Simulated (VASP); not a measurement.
# MoSe2 in VASP: a series of runs

Runs on MoSe2. Level: PBE+D3(BJ). Tasks: single point.

All numbers are computed with VASP 6.6.1; they aren't measurements. Logs are shortened: lines on timing, memory, paths and dates and some standing lists are left out, and cuts for length are marked.

### 1 The cell of the first run

The cell holds a slab with vacuum, 27 atoms: a = 9.960 Å, b = 9.960 Å, c = 15.150 Å, α = 90.00°, β = 90.00°, γ = 120.00°.

### 2 Single point, PBE+D3(BJ)

Input file INCAR:

```
ALGO = Normal
EDIFF = 1E-6
ENCUT = 400
GGA = PE
GGA_COMPAT = F
ISIF = 2
ISMEAR = -1
IVDW = 12
LASPH = T
LCHARG = F
LREAL = F
LWAVE = F
NBANDS = 136
NELM = 120
NELMDL = -8
PREC = Accurate
SIGMA = 0.02
```

Input file KPOINTS:

```
k-points
0
Gamma
  1 1 1
```

Input file POSCAR:

```
MoSe2
1.0
    9.9600000000      0.0000000000      0.0000000000
   -4.9800000000      8.6256130000      0.0000000000
    0.0000000000      0.0000000000     15.1500000000
Mo Se
9 18
Direct
    0.0014873716      0.0069908075      0.1705214521
   -0.0042460066      0.3251826856      0.1695973597
    0.0020425030      0.6662135201      0.1684488449
    0.3263509173     -0.0059126233      0.1654389439
    0.3525039267      0.3425379738      0.1664422442
    0.3301319133      0.6561272805      0.1752673267
    0.6629708999      0.0056807557      0.1833795380
    0.6750974106      0.3509779537      0.1564092409
    0.6566568967      0.6645788537      0.1756765677
    0.2266045451      0.1045143110      0.2788316832
    0.2118458872      0.0992741038      0.0503234323
    0.2156420354      0.4317258379      0.2755247525
    0.2291703577      0.4661117998      0.0559009901
    0.2089443600      0.7800373144      0.2847920792
    0.2457107811      0.7751565019      0.0634785479
    0.5556296021      0.1079459512      0.2769768977
    0.5679857541      0.1011522312      0.0628778878
    0.5532759985      0.4326764950      0.2732343234
    0.5582701741      0.4472029988      0.0528382838
    0.5464071564      0.7744608992      0.2885544554
    0.5593924974      0.7899496534      0.0797821782
    0.8874852476      0.1031231056      0.2830627063
    0.8858186268      0.1126412697      0.0623366337
    0.8760654547      0.4384963712      0.2716567657
    0.8932377577      0.4503911780      0.0467128713
    0.8965916847      0.7774403976      0.2795313531
    0.8782848399      0.7926740975      0.0711881188
```

Potentials or basis: VASP PAW PBE potentials, release 64 (Mo_sv, Se).

The run is started by

```bash
> cat potpaw_PBE.64/Mo_sv/POTCAR potpaw_PBE.64/Se/POTCAR > POTCAR
> mpirun -np 1 vasp_gam > vasp.out
```

OUTCAR:

```text
EDIFF = 1E-6
   ENCUT = 400
   GGA = PE
   ISIF = 2
   ISMEAR = -1
   IVDW = 12
   LASPH = T
   LREAL = F
   NELM = 120
   NELMDL = -8
   PREC = Accurate
 IVDW          = 12

 ion  position               nearest neighbor table
   1  0.001  0.007  0.171-  27 2.39  22 2.49  23 2.52  10 2.55  11 2.57  26 2.58   2 3.20   4 3.30
                             7 3.37   3 3.40   5 3.42   9 3.42
   2  0.996  0.325  0.170-  23 2.45  12 2.48  24 2.54  22 2.57  13 2.66  25 2.71   1 3.20   7 3.26
                             6 3.31   8 3.34   3 3.37   5 3.47
   3  0.002  0.666  0.168-  14 2.51  24 2.51  26 2.52  27 2.61  25 2.62  15 2.64   8 3.20   4 3.25
                             6 3.32   2 3.37   1 3.40   9 3.43
   4  0.326  0.994  0.165-  15 2.46  10 2.50  11 2.58  14 2.59  16 2.60  17 2.60   3 3.25   1 3.30
                             7 3.31   5 3.35   6 3.39
   5  0.353  0.343  0.166-  18 2.37  19 2.47  12 2.57  10 2.67  13 2.71  11 2.74   9 3.13   8 3.18
                             6 3.24   4 3.35   1 3.42   2 3.47
   6  0.330  0.656  0.175-  13 2.44  15 2.44  21 2.46  12 2.46  20 2.54  14 2.69   9 3.21   5 3.24
                             2 3.31   3 3.32   4 3.39   7 3.40
   7  0.663  0.006  0.183-  16 2.30  21 2.43  17 2.46  22 2.46  20 2.55  23 2.66   2 3.26   4 3.31
                             9 3.37   1 3.37   6 3.40   8 3.40
   8  0.675  0.351  0.156-  19 2.42  24 2.46  18 2.50  25 2.51  17 2.59  16 2.78   5 3.18   3 3.20
                             9 3.23   2 3.34   7 3.40
   9  0.657  0.665  0.176-  21 2.41  27 2.49  18 2.49  20 2.56  26 2.60  19 2.64   5 3.13   6 3.21
[... 5 lines left out ...]
  14  0.209  0.780  0.285-   3 2.51   4 2.59   6 2.69
  15  0.246  0.775  0.063-   6 2.44   4 2.46   3 2.64
[... 10 lines left out ...]
  26  0.897  0.777  0.280-   3 2.52   1 2.58   9 2.60
  27  0.878  0.793  0.071-   1 2.39   9 2.49   3 2.61

  LATTYP: Found a hexagonal cell.
 ALAT       =     9.9600000000
 C/A-ratio  =     1.5210843373

  Lattice vectors:

 A1 = (   9.9600000000,   0.0000000000,   0.0000000000)
 A2 = (  -4.9800000000,   8.6256130000,   0.0000000000)
 A3 = (   0.0000000000,   0.0000000000,  15.1500000000)

Analysis of symmetry for initial positions (statically):
=====================================================================
 Subroutine PRICEL returns:
 Original cell was already a primitive cell.

 Routine SETGRP: Setting up the symmetry group for a
 hexagonal supercell.

 Subroutine GETGRP returns: Found  1 space group operations
 (whereof  1 operations were pure point group operations)
 out of a pool of 24 trial point group operations.

The static configuration has the point symmetry C_1 .

Analysis of symmetry for dynamics (positions and initial velocities):
=====================================================================
 Subroutine PRICEL returns:
[... 145 lines left out ...]
   PSTRESS=    0.0 pullay stress
   NELECT =     234.0000    total number of electrons
   NUPDOWN=      -1.0000    fix difference up-down
   EMIN   =  10.00;   EMAX   =-10.00  energy-range for DOS
   EFERMI =   0.00;   METHOD = LEGACY
   ISMEAR =    -1;   SIGMA  =   0.02  broadening in eV -4-tet -1-fermi 0-gaus
   EFERMI_NEDOS =   21; number of points for ismear=-14 and -15
   IALGO  =     38    algorithm
   IMIX   =      4    mixing-type and parameters
     AMIX     =   0.40;   BMIX     =  1.00
     AMIX_MAG =   1.60;   BMIX_MAG =  1.00
  volume/ion in A,a.u.               =      48.21       325.31
  Fermi-wavevector in a.u.,A,eV,Ry     =   0.923973  1.746057 11.615659  0.853727
  Thomas-Fermi vector in A             =   2.049669
   LORBIT       =      0    0 simple, 1 ext, 2 COOP (PROOUT), +10 PAW based schemes
   GGA     = PE    functional components
   LHFCALC =     F    Hartree Fock is set to
   AEXX    =    0.0000 exact exchange contribution
   IVDW    =    12    specifies the selected vdW correction
   LEPSILON=     F    determine dielectric tensor
   LRPA    =     F    only Hartree local field effects (RPA)
 non-spin polarized calculation
  energy-cutoff  :      400.00
  volume of cell :     1301.55
 maximum number of plane-waves:     11851
 NGX is ok and might be reduce to    70
   NGX = 33   NGY = 33   NGZ = 49

 number of electron     234.0000009 magnetization

 Free energy of the ion-electron system (eV)
  ---------------------------------------------------
  ext. energy  EPLUGINS =         0.00000000
  ---------------------------------------------------
  free energy    TOTEN  =      -177.42859808 eV

  energy without entropy =     -177.42859808  energy(sigma->0) =     -177.42859808

 E-fermi :   0.2962     XC(G=0):  -5.2032

 val. band max:       -0.3477335782   @ k =   0.0000   0.0000   0.0000
 cond. band min:       0.8021039953   @ k =   0.0000   0.0000   0.0000
 fundamental gap:      1.1498375735
 Fermi energy:         0.2961621705

 k-point     1 :       0.0000    0.0000    0.0000
  band No.  band energies     occupation
      1     -61.2965      2.00000
      2     -61.2535      2.00000
      3     -61.2456      2.00000
      4     -61.2369      2.00000
      5     -61.2270      2.00000
      6     -61.2178      2.00000
[... 121 lines left out ...]
    128       1.5830      0.00000
    129       1.6436      0.00000
 [bands above 129 left out]

------------------------ aborting loop because EDIFF is reached ----------------------------------------

 Edisp (eV)   -9.23639

 E8    (eV) :    -4.2297

  FORCE on cell =-STRESS in cart. coord.  units (eV):
  Direction    XX          YY          ZZ          XY          YZ          ZX
  --------------------------------------------------------------------------------------
  -------------------------------------------------------------------------------------
  Total      -0.22064    -2.54771     3.54860    -1.10350     9.96302     3.29202
  in kB      -0.27160    -3.13617     4.36823    -1.35838    12.26422     4.05239
  external pressure =        0.32 kB  Pullay stress =        0.00 kB

 VOLUME and BASIS-vectors are now :
 -----------------------------------------------------------------------------
  energy-cutoff  :      400.00
  volume of cell :     1301.55
      direct lattice vectors                 reciprocal lattice vectors
     9.960000000  0.000000000  0.000000000     0.100401606  0.057966895  0.000000000
    -4.980000000  8.625613000  0.000000000     0.000000000  0.115933789  0.000000000
     0.000000000  0.000000000 15.150000000     0.000000000  0.000000000  0.066006601

 POSITION                                       TOTAL-FORCE (eV/Angst)
 -----------------------------------------------------------------------------------
     -0.02000      0.06030      2.58340         0.567436      0.207238      0.666502
      8.29830      2.80490      2.56940        -0.586956      1.431060     -0.801275
     -3.29740      5.74650      2.55200         0.021810      0.219129     -0.948544
     -1.70010      8.57461      2.50640         0.940649      0.401360      0.542103
      1.80510      2.95460      2.52160        -2.759691     -2.528385     -1.282359
      0.02060      5.65950      2.65530        -1.065561      1.912357      1.478262
[... 19 lines left out ...]
      5.05840      6.70590      4.23490        -0.785307      0.033251     -0.117494
      4.80020      6.83730      1.07850         1.005163     -1.498548     -1.368184
 -----------------------------------------------------------------------------------
    total drift:                                0.000356     -0.000007     -0.001534

  FREE ENERGIE OF THE ION-ELECTRON SYSTEM (eV)
  ---------------------------------------------------
  free  energy   TOTEN  =      -186.6649909168 eV

  energy  without entropy=     -186.6649909168  energy(sigma->0) =     -186.66499092
```

stdout:

```text
POSCAR found type information on POSCAR MoSe
 POSCAR found :  2 types and      27 ions
 scaLAPACK will be used
 -----------------------------------------------------------------------------
|                                                                             |
|                                                                             |
|     You have a (more or less) 'large supercell' and for larger cells it     |
|     might be more efficient to use real-space projection operators.         |
|     Therefore, try LREAL= Auto in the INCAR file.                           |
|     Mind: For very accurate calculation, you might also keep the            |
|     reciprocal projection scheme (i.e. LREAL=.FALSE.).                      |
|                                                                             |
 -----------------------------------------------------------------------------

 LDA part: xc-table for (Slater+PW92), standard interpolation
 POSCAR, INCAR and KPOINTS ok, starting setup
 FFT: planning ... GRIDC
 FFT: planning ... GRID_SOFT
 FFT: planning ... GRID
 WAVECAR not read
 entering main loop
```

It took 5.2 min on 1 thread of Intel Xeon 6975P-C (Granite Rapids), shared host; peak memory 0.92 GiB.

Results:

| Property | Result |
| --- | --- |
| Free energy | -186.6650 eV |
| Largest force | 3.956 eV/Å |
| Dispersion energy per atom | -0.342 eV |

Forces on the atoms (eV/Å):
```
Mo   0.567  0.207  0.667
Mo  -0.587  1.431 -0.801
Mo   0.022  0.219 -0.949
Mo   0.941  0.401  0.542
Mo  -2.760 -2.528 -1.282
Mo  -1.066  1.912  1.478
Mo   3.084 -1.250 -1.919
Mo   0.378 -2.803  1.171
Mo   1.444 -0.220  0.521
Se  -0.328  0.931 -0.591
Se   0.413  0.783  1.264
Se   0.513 -0.223  0.603
Se   0.618 -1.932  0.486
Se   1.021 -0.402 -0.898
Se  -1.887 -0.254 -0.552
Se  -2.390  1.768  0.989
Se  -1.532  0.810 -0.459
Se   0.636  0.929  1.325
Se  -0.478  1.211 -0.354
Se   0.203 -0.148  0.163
Se  -0.264 -0.544 -2.100
Se   0.104  0.946  0.504
Se  -0.260 -0.534  0.135
Se   0.864  0.554  0.367
Se   0.521  0.198  1.177
Se  -0.785  0.033 -0.117
Se   1.005 -1.499 -1.368
```

Levels at points of the mesh, in eV from the Fermi level:
| k point | band 114 | band 115 | band 116 | band 117 | band 118 | band 119 | band 120 | band 121 |
| --- | --- | --- | --- | --- | --- | --- | --- | --- |
| (0.00, 0.00, 0.00) | -1.45 | -0.99 | -0.73 | -0.64 | 0.51 | 0.56 | 0.83 | 0.91 |

Caveat: the k points lie up to 0.73 Å⁻¹ apart.

### 3 Single point, PBE+D3(BJ)

Input file INCAR:

```
ALGO = Normal ; EDIFF = 1E-6
ENCUT = 400 ; GGA = PE
GGA_COMPAT = False ; ISIF = 2
ISMEAR = -1 ; IVDW = 12
LASPH = True ; LCHARG = False
LREAL = False ; LWAVE = False
NBANDS = 136 ; NELM = 120
NELMDL = -8 ; PREC = Accurate
SIGMA = 0.02
```

KPOINTS is that of step 2.

Input file POSCAR:

```
MoSe2
1.0
    9.9600000000      0.0000000000      0.0000000000
   -4.9800000000      8.6256130000      0.0000000000
    0.0000000000      0.0000000000     15.1500000000
Mo Se
9 18
Direct
    0.0085448837      0.0071299280      0.1720594059
   -0.0224740396      0.3342487079      0.1765016502
   -0.0031422264      0.6595589206      0.1723696370
    0.3288553918     -0.0011245578      0.1668976898
    0.3177439204      0.3138211742      0.1810759076
    0.3239852679      0.6484524636      0.1777887789
    0.6605311606     -0.0130541447      0.1792805281
    0.6625569409      0.3198729180      0.1785214521
    0.6442168207      0.6292770149      0.1840462046
    0.2086977571      0.0925963175      0.2799075908
    0.2258239097      0.1050012330      0.0530495050
    0.2215691734      0.4483391499      0.2909042904
    0.1799003996      0.4196803172      0.0600726073
    0.2302080245      0.7898337196      0.2873465347
    0.2063145865      0.7653600967      0.0702178218
    0.5172155729      0.0860576518      0.2832079208
    0.5680692715      0.1045722779      0.0456105611
    0.5404517083      0.4130720912      0.2914653465
    0.5394392949      0.4164689513      0.0598349835
    0.5501739689      0.7624965321      0.2913267327
    0.5552770447      0.7540681456      0.0756897690
    0.8847297851      0.1067286464      0.2925874587
    0.8560614026      0.1029260181      0.0650099010
    0.9037721603      0.4502752442      0.2940924092
    0.8674649620      0.4459741006      0.0672673267
    0.8968853086      0.7726059586      0.2746534653
    0.8596682013      0.7690351978      0.0704950495
```

Potentials or basis: VASP PAW PBE potentials, release 64 (Mo_sv, Se).

The run is started by

```bash
> cat potpaw_PBE.64/Mo_sv/POTCAR potpaw_PBE.64/Se/POTCAR > POTCAR
> mpirun -np 1 vasp_gam > vasp.out
```

It took 6.2 min on 1 thread of Intel Xeon 6975P-C (Granite Rapids), shared host; peak memory 0.92 GiB.

Results (log left out):

```yaml
Free_energy: -185.7591 eV
Largest_force: 2.849 eV/Å
Dispersion_energy_per_atom: -0.339 eV
```

Forces on the atoms (eV/Å):
```
Mo  -2.361 -1.117 -1.138
Mo   1.957 -1.471  0.209
Mo  -0.717 -0.214  1.271
Mo  -0.342 -0.762 -0.696
Mo  -0.040  1.057 -2.337
Mo  -0.340  1.315 -0.574
Mo  -1.219 -0.514  0.440
Mo  -0.849 -0.255 -0.175
Mo   0.428  1.686 -0.721
Se   0.672  0.288  1.231
Se  -0.972  0.271  1.098
Se  -0.498 -1.442 -0.599
Se   1.468  0.875  1.243
Se  -0.116 -1.242 -1.163
Se   1.644  0.129 -1.218
Se   2.447  1.029  0.218
Se  -0.785 -0.361  2.626
Se  -0.101 -0.041 -0.072
Se  -0.202  0.436  1.921
Se  -0.103 -0.250 -0.563
Se  -1.068  0.040 -0.305
Se  -0.066  0.042 -1.412
Se   1.971  0.593  0.409
Se  -1.743 -0.010 -0.498
Se   0.917 -0.257 -0.510
Se  -1.323  0.274  1.211
Se   1.341 -0.096  0.103
```

Levels at points of the mesh, in eV from the Fermi level:
| k point | band 114 | band 115 | band 116 | band 117 | band 118 | band 119 | band 120 | band 121 |
| --- | --- | --- | --- | --- | --- | --- | --- | --- |
| (0.00, 0.00, 0.00) | -1.14 | -0.99 | -0.61 | -0.55 | 0.50 | 0.67 | 0.74 | 0.91 |

Caveat: the k points lie up to 0.73 Å⁻¹ apart; the atoms stand as in a frame of molecular dynamics.

(Part 1 of 2 ends here.)
